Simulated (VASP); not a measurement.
# BPF2 in VASP: notebook

The runs below take BPF2 through single point, with PBE+D3(BJ).

All numbers are computed with VASP 6.6.1; they aren't measurements. Logs are shortened: lines on timing, memory, paths and dates and some standing lists are left out, and cuts for length are marked.

### Step 1. The cell of the first run

The cell holds a slab with vacuum, 4 atoms: a = 3.119 Å, b = 3.119 Å, c = 32.000 Å, α = 90.00°, β = 90.00°, γ = 120.00°.

### Step 2. Single point, PBE+D3(BJ)

INCAR

```
SYSTEM = BPF2
PREC = Accurate
ENCUT = 520
EDIFF = 1E-6
ISMEAR = 0
SIGMA = 0.1
LREAL = .False.
LASPH = .True.
NELM = 120
ALGO = Normal
ISIF = 2
LWAVE = .False.
LCHARG = .True.
LDIPOL = .True.
IDIPOL = 3
DIPOL = 0.5 0.5 0.498
GGA = PE
IVDW = 12
LELF = .True.
LVHAR = .True.
LVACPOTAV = .True.
NBANDS = 19
GGA_COMPAT = .False.
NELMDL = -8
```

KPOINTS

```
Automatic mesh
0
Gamma
  9 9 1
  0 0 0
```

POSCAR

```
BPF2
1.0
    3.1190300000      0.0000000000      0.0000000000
   -1.5595150000      2.7011592152      0.0000000000
    0.0000000000      0.0000000000     32.0000000000
B P F
1 1 2
Direct
    0.3333333333      0.6666666667      0.5099479167
    0.6666666667      0.3333333333      0.4900520833
    0.3333333333      0.6666666667      0.5540104167
    0.6666666667      0.3333333333      0.4388020833
```

Potentials or basis: VASP PAW PBE potentials, release 64 (B, P, F).

Command:

```console
> cat potpaw_PBE.64/B/POTCAR potpaw_PBE.64/P/POTCAR potpaw_PBE.64/F/POTCAR > POTCAR
> mpirun -np 1 vasp_std > vasp.out
```

OUTCAR:

```text
SYSTEM = BPF2
   PREC = Accurate
   ENCUT = 520
   EDIFF = 1E-6
   ISMEAR = 0
   LREAL = .False.
   LASPH = .True.
   NELM = 120
   ISIF = 2
   GGA = PE
   IVDW = 12
   NELMDL = -8
 IVDW          = 12

 ion  position               nearest neighbor table
   1  0.333  0.667  0.510-   3 1.41   2 1.91   2 1.91   2 1.91
   2  0.667  0.333  0.490-   4 1.64   1 1.91   1 1.91   1 1.91
   3  0.333  0.667  0.554-   1 1.41
   4  0.667  0.333  0.439-   2 1.64

  LATTYP: Found a hexagonal cell.
 ALAT       =     3.1190300000
 C/A-ratio  =    10.2595999397

  Lattice vectors:

 A1 = (   3.1190300000,   0.0000000000,   0.0000000000)
 A2 = (  -1.5595150000,   2.7011592152,   0.0000000000)
 A3 = (   0.0000000000,   0.0000000000,  32.0000000000)

Analysis of symmetry for initial positions (statically):
=====================================================================
 Subroutine PRICEL returns:
 Original cell was already a primitive cell.

 Routine SETGRP: Setting up the symmetry group for a
 hexagonal supercell.

 Subroutine GETGRP returns: Found  6 space group operations
 (whereof  6 operations were pure point group operations)
 out of a pool of 24 trial point group operations.

The static configuration has the point symmetry C_3v.

Analysis of symmetry for dynamics (positions and initial velocities):
=====================================================================
 Subroutine PRICEL returns:
 Original cell was already a primitive cell.

 Routine SETGRP: Setting up the symmetry group for a
 hexagonal supercell.

 Subroutine GETGRP returns: Found  6 space group operations
 (whereof  6 operations were pure point group operations)
 out of a pool of 24 trial point group operations.

The dynamic configuration has the point symmetry C_3v.

 Subroutine INISYM returns: Found  6 space group operations
 (whereof  6 operations are pure point group operations),
 and found     1 'primitive' translations

----------------------------------------------------------------------------------------

                                     Primitive cell

  volume of cell :     269.5999

  direct lattice vectors                    reciprocal lattice vectors
     3.119030000  0.000000000  0.000000000     0.320612498  0.185105712  0.000000000
    -1.559515000  2.701159215  0.000000000     0.000000000  0.370211424  0.000000000
     0.000000000  0.000000000 32.000000000     0.000000000  0.000000000  0.031250000

  length of vectors
     3.119030000  3.119030000 32.000000000     0.370211424  0.370211424  0.031250000
[... 78 lines left out ...]
   ISIF   =      2    stress and relaxation
   ISYM   =      2    0-nonsym 1-usesym 2-fastsym
   POTIM  = 0.5000    time-step for ionic-motion
   TEBEG  =    0.0;   TEEND  =   0.0 temperature during run
   PSTRESS=    0.0 pullay stress
   NELECT =      22.0000    total number of electrons
   NUPDOWN=      -1.0000    fix difference up-down
   EMIN   =  10.00;   EMAX   =-10.00  energy-range for DOS
   EFERMI =   0.00;   METHOD = LEGACY
   ISMEAR =     0;   SIGMA  =   0.10  broadening in eV -4-tet -1-fermi 0-gaus
   EFERMI_NEDOS =   21; number of points for ismear=-14 and -15
   IALGO  =     38    algorithm
   IMIX   =      4    mixing-type and parameters
     AMIX     =   0.40;   BMIX     =  1.00
     AMIX_MAG =   1.60;   BMIX_MAG =  1.00
  volume/ion in A,a.u.               =      67.40       454.84
  Fermi-wavevector in a.u.,A,eV,Ry     =   0.710083  1.341862  6.860302  0.504218
  Thomas-Fermi vector in A             =   1.796836
   LORBIT       =      0    0 simple, 1 ext, 2 COOP (PROOUT), +10 PAW based schemes
   GGA     = PE    functional components
   LHFCALC =     F    Hartree Fock is set to
   AEXX    =    0.0000 exact exchange contribution
   IVDW    =    12    specifies the selected vdW correction
   LEPSILON=     F    determine dielectric tensor
   LRPA    =     F    only Hartree local field effects (RPA)
 non-spin polarized calculation
 Gauss-broadening in eV      SIGMA  =   0.10
  energy-cutoff  :      520.00
  volume of cell :      269.60
 maximum number of plane-waves:      7286
 NGX is ok and might be reduce to    24
   NGX = 11   NGY = 11   NGZ =119

 dipolmoment           0.000000      0.000000     -0.000001 electrons x Angstroem

 number of electron      21.9999978 magnetization

 dipolmoment           0.000000      0.000000      0.056705 electrons x Angstroem

 Free energy of the ion-electron system (eV)
  ---------------------------------------------------
  ext. energy  EPLUGINS =         0.00000000
  ---------------------------------------------------
  free energy    TOTEN  =       -21.88342301 eV

  energy without entropy =      -21.88342252  energy(sigma->0) =      -21.88342276

 E-fermi :  -4.9145     XC(G=0):  -1.9976

 val. band max:       -5.2082853240   @ k =   0.0000   0.0000   0.0000
 cond. band min:      -4.6321578672   @ k =   0.0000   0.0000   0.0000
 fundamental gap:      0.5761274568
 Fermi energy:        -4.9145180445

 k-point     1 :       0.0000    0.0000    0.0000
  band No.  band energies     occupation
      1     -30.6508      2.00000
      2     -29.3451      2.00000
      3     -19.1233      2.00000
      4     -13.3789      2.00000
      5     -11.3088      2.00000
      6     -10.4827      2.00000
[... 241 lines left out ...]
      6     -12.4028      2.00000
[... 11 lines left out ...]
     18       6.9404      0.00000
     19       6.9569      0.00000

------------------------ aborting loop because EDIFF is reached ----------------------------------------

 Edisp (eV)   -0.43657

 E8    (eV) :    -0.1556

  FORCE on cell =-STRESS in cart. coord.  units (eV):
  Direction    XX          YY          ZZ          XY          YZ          ZX
  --------------------------------------------------------------------------------------
  -------------------------------------------------------------------------------------
  Total       3.38611     3.38611    -2.14705     0.00000    -0.00000    -0.00000
  in kB      20.12298    20.12298   -12.75950     0.00000    -0.00000    -0.00000
  external pressure =        9.16 kB  Pullay stress =        0.00 kB

 VOLUME and BASIS-vectors are now :
 -----------------------------------------------------------------------------
  energy-cutoff  :      520.00
  volume of cell :      269.60
      direct lattice vectors                 reciprocal lattice vectors
     3.119030000  0.000000000  0.000000000     0.320612498  0.185105712  0.000000000
    -1.559515000  2.701159215  0.000000000     0.000000000  0.370211424  0.000000000
     0.000000000  0.000000000 32.000000000     0.000000000  0.000000000  0.031250000

 POSITION                                       TOTAL-FORCE (eV/Angst)
 -----------------------------------------------------------------------------------
     -0.00000      1.80077     16.31833         0.000000     -0.000000      0.466319
      1.55952      0.90039     15.68167        -0.000000     -0.000000     -1.148764
     -0.00000      1.80077     17.72833        -0.000000      0.000000     -0.331727
      1.55952      0.90039     14.04167         0.000000     -0.000000      1.014172
 -----------------------------------------------------------------------------------
    total drift:                               -0.000000     -0.000000     -0.002498

  FREE ENERGIE OF THE ION-ELECTRON SYSTEM (eV)
  ---------------------------------------------------
  free  energy   TOTEN  =       -22.3199974443 eV

  energy  without entropy=      -22.3199969553  energy(sigma->0) =      -22.31999720

 vacuum level on the upper side and lower side of the slab         2.370         1.153
```

OSZICAR:

```text
N       E                     dE             d eps       ncg     rms          rms(c)
DAV:   1     0.187662012398E+03    0.18766E+03   -0.85966E+03   520   0.843E+02
DAV:   2    -0.119017714797E+01   -0.18885E+03   -0.17388E+03   658   0.202E+02
DAV:   3    -0.231208615891E+02   -0.21931E+02   -0.21850E+02   593   0.837E+01
[... 16 lines left out ...]
DAV:  20    -0.218834006890E+02   -0.13939E-04   -0.53393E-07   514   0.440E-03    0.965E-04
DAV:  21    -0.218834148348E+02   -0.14146E-04   -0.49075E-07   484   0.360E-03    0.697E-04
DAV:  22    -0.218834194188E+02   -0.45840E-05   -0.13008E-07   489   0.188E-03    0.396E-04
DAV:  23    -0.218834221163E+02   -0.26975E-05   -0.47046E-08   459   0.151E-03    0.211E-04
DAV:  24    -0.218834230056E+02   -0.88930E-06   -0.21255E-08   461   0.814E-04
   1 F= -.22319997E+02 E0= -.22319997E+02  d E =-.489030E-06
```

stdout:

```text
POSCAR found type information on POSCAR B P F
 POSCAR found :  3 types and       4 ions
 scaLAPACK will be used
 LDA part: xc-table for (Slater+PW92), standard interpolation
 POSCAR, INCAR and KPOINTS ok, starting setup
 FFT: planning ... GRIDC
 FFT: planning ... GRID_SOFT
 FFT: planning ... GRID
 WAVECAR not read
 entering main loop
 -----------------------------------------------------------------------------
|                                                                             |
|           W    W    AA    RRRRR   N    N  II  N    N   GGGG   !!!           |
|           W    W   A  A   R    R  NN   N  II  NN   N  G    G  !!!           |
|           W    W  A    A  R    R  N N  N  II  N N  N  G       !!!           |
|           W WW W  AAAAAA  RRRRR   N  N N  II  N  N N  G  GGG   !            |
|           WW  WW  A    A  R   R   N   NN  II  N   NN  G    G                |
|           W    W  A    A  R    R  N    N  II  N    N   GGGG   !!!           |
|                                                                             |
|     Did not find any points to average over, which means that no vacuum     |
|     field-free region was found. Please increase the size of  your cell     |
|     in the dimension of the dipole correction to obtain accurate            |
|     workfunction values.                                                    |
|                                                                             |
 -----------------------------------------------------------------------------
```

It took 86 s on 1 thread of Intel Xeon 8481C, shared host; peak memory 0.41 GiB.

What came out:

```yaml
Free_energy: -22.3200 eV
Largest_force: 1.149 eV/Å
Band_gap_on_the_k_mesh: 0.58 eV
Dispersion_energy_per_atom: -0.109 eV
```

Forces on the atoms (eV/Å):
```
B    0.000  0.000  0.466
P    0.000  0.000 -1.149
F    0.000  0.000 -0.332
F    0.000  0.000  1.014
```

### Step 3. Single point, PBE+D3(BJ)

This run uses another cell than the first one.

INCAR

```
SYSTEM = BPF2
PREC = Accurate ; ENCUT = 520
EDIFF = 1E-6 ; ISMEAR = 0
SIGMA = 0.05 ; LREAL = .FALSE.
LASPH = .TRUE. ; NELM = 120
ALGO = Normal ; ISIF = 2
LWAVE = .FALSE. ; LCHARG = .FALSE.
LDIPOL = .TRUE. ; IDIPOL = 3
DIPOL = 0.5 0.5 0.257 ; GGA = PE
IVDW = 12 ; NBANDS = 19
GGA_COMPAT = .FALSE. ; NELMDL = -8
```

KPOINTS

```
regular mesh
0
G
  9 9 1
  0 0 0
```

POSCAR

```
BPF2
1.0
    3.2795672640      0.0000000000      0.0000000000
   -1.6397836320      2.8401885641      0.0000000000
    0.0000000000      0.0000000000     24.7368131520
B P F
1 1 2
Direct
    0.3333333333      0.6666666667      0.2721694476
    0.6666666667      0.3333333333      0.2468073912
    0.3333333333      0.6666666667      0.3281912883
    0.6666666667      0.3333333333      0.1819151065
```

Potentials or basis: VASP PAW PBE potentials, release 64 (B, P, F).

Command:

```console
> cat potpaw_PBE.64/B/POTCAR potpaw_PBE.64/P/POTCAR potpaw_PBE.64/F/POTCAR > POTCAR
> mpirun -np 1 vasp_std > vasp.out
```

Wall time 66 s (1 thread of Intel Xeon 8481C, shared host); peak memory 0.35 GiB.

The run converged. Its results:

* Free energy: -22.5048 eV
* Largest force: 0.230 eV/Å
* Band gap on the k mesh: 0.91 eV
* Dispersion energy per atom: -0.099 eV

Forces in eV/Å, atoms in the order of the input:
```
B    0.000  0.000 -0.225
P    0.000  0.000  0.086
F    0.000  0.000  0.230
F    0.000  0.000 -0.092
```

Levels at points of the mesh, in eV from the valence-band top:
```tsv
k point	band 7	band 8	band 9	band 10	band 11	band 12	band 13	band 14	band 15	band 16
(0.00, 0.00, 0.00)	-5.56	-4.49	-4.49	0.00	0.00	0.91	4.81	4.81	5.66	6.51
```
